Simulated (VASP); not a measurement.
Wanted: the native input for a VASP 6.6.1 run.

| Quantity | Value |
| --- | --- |
| Task | single point |
| Functional | PBE |
| Potentials or basis | VASP PAW PBE potentials, release 64 (K_sv) |
| Cutoff | 520 eV |
| k mesh | 8 × 8 × 3 |
| Occupations | fermi-dirac, width 0.1 eV |
| Spin | no spin polarisation |
| Dipole correction | no |
| Further INCAR settings | ALGO = Normal; EDIFF = 1e-06; NBANDS = 26 |

The structure of K lies in POSCAR:

```
K
1.0
    3.6129155327      0.0000000000      0.0000000000
   -1.8064577664      3.1288766331      0.0000000000
    0.0000000000      0.0000000000     11.7419754814
K
4
Direct
    0.0000000000      0.0000000000      0.0000000000
    0.0000000000      0.0000000000      0.5000000000
    0.3333333333      0.6666666667      0.2500000000
    0.6666666667      0.3333333333      0.7500000000
```

This isn't the form of K at room conditions, which is bcc.

These files were run (other wordings do the same):

INCAR

```
ALGO = Normal ; EDIFF = 1E-6
ENCUT = 520 ; GGA = PE
ISIF = 2 ; ISMEAR = -1
LASPH = T ; LCHARG = F
LREAL = F ; LWAVE = F
NBANDS = 26 ; NELM = 80
PREC = Accurate ; SIGMA = 0.1
```

KPOINTS

```
k-points
0
Gamma
  8 8 3
```

Potentials or basis: VASP PAW PBE potentials, release 64 (K_sv).

The run is started by

```sh
$ cat potpaw_PBE.64/K_sv/POTCAR > POTCAR
$ mpirun -np 1 vasp_std > vasp.out
```

It gave:

The pressure is 12.1 GPa and the band gap on the k mesh is zero (bands 18 and 19 overlap by 2.73 eV).

Caveat: the cell stands under pressure.

It took 39 s on 1 thread of Intel(R) Xeon(R) 6975P-C (Granite Rapids), with other jobs on the host, peak memory 0.25 GiB.
